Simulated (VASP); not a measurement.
Here is a VASP 6.6.1 calculation.

File INCAR:

```
SYSTEM = ScAl2N3
PREC     = Accurate       ! precision mode
ENCUT    = 1330           ! plane-wave cutoff, eV
EDIFF    = 1E-6           ! SCF threshold, eV
ISMEAR   = 0              ! smearing method
SIGMA    = 0.15           ! smearing width, eV
LREAL    = .FALSE.        ! projectors in reciprocal space
LASPH    = .TRUE.         ! aspherical terms in the spheres
NELM     = 120            ! most SCF steps
ALGO     = Normal         ! electronic algorithm
ISIF     = 2              ! what is computed and relaxed
LWAVE    = .FALSE.        ! write WAVECAR
LCHARG   = .FALSE.        ! write CHGCAR
GGA      = PE             ! functional
NBANDS   = 25             ! bands
GGA_COMPAT= .FALSE.
```

Contents of KPOINTS:

```
Automatic mesh
0
G
  4 4 2
  0 0 0
```

File POSCAR:

```
ScAl2N3
1.0
    3.1565415537      0.0000000000      0.0000000000
   -1.5782707769      2.7336451736      0.0000000000
    0.0000000000      0.0000000000      7.9882101848
Sc Al N
1 2 3
Direct
    0.0000000000      0.0000000000      0.2248216280
    0.6666666667      0.3333333333      0.5696617640
    0.0000000000      0.0000000000      0.8861372382
    0.6666666667      0.3333333333      0.3370860818
    0.0000000000      0.0000000000      0.6505796197
    0.3333333333      0.6666666667     -0.0182863317
```

Potentials or basis: VASP PAW PBE potentials, release 64 (Sc_sv, Al, N_h).

The run is started by

```bash
$ cat potpaw_PBE.64/Sc_sv/POTCAR potpaw_PBE.64/Al/POTCAR potpaw_PBE.64/N_h/POTCAR > POTCAR
$ mpirun -np 1 vasp_std > vasp.out
```

Question: What does it give for the largest force?

Answer: 0.101 eV/Å.

Question: What does it give for the pressure?

Answer: 0.2 GPa.

Question: What does it give for the band gap on the k mesh?

Answer: 3.27 eV (least direct gap 3.52 eV).

Stress tensor (GPa, compression positive):
```
0.10 0.00 0.00
0.00 0.10 0.00
0.00 0.00 0.45
```

Caveat: the k points lie up to 0.57 Å⁻¹ apart. A k mesh can miss the band edges.

Cost: the PBE single point behind this (6 atoms in its input) took 82 s of wall time on one MPI rank of AMD EPYC 7R43 (Zen 3). The host was shared with other jobs, which can slow a run.
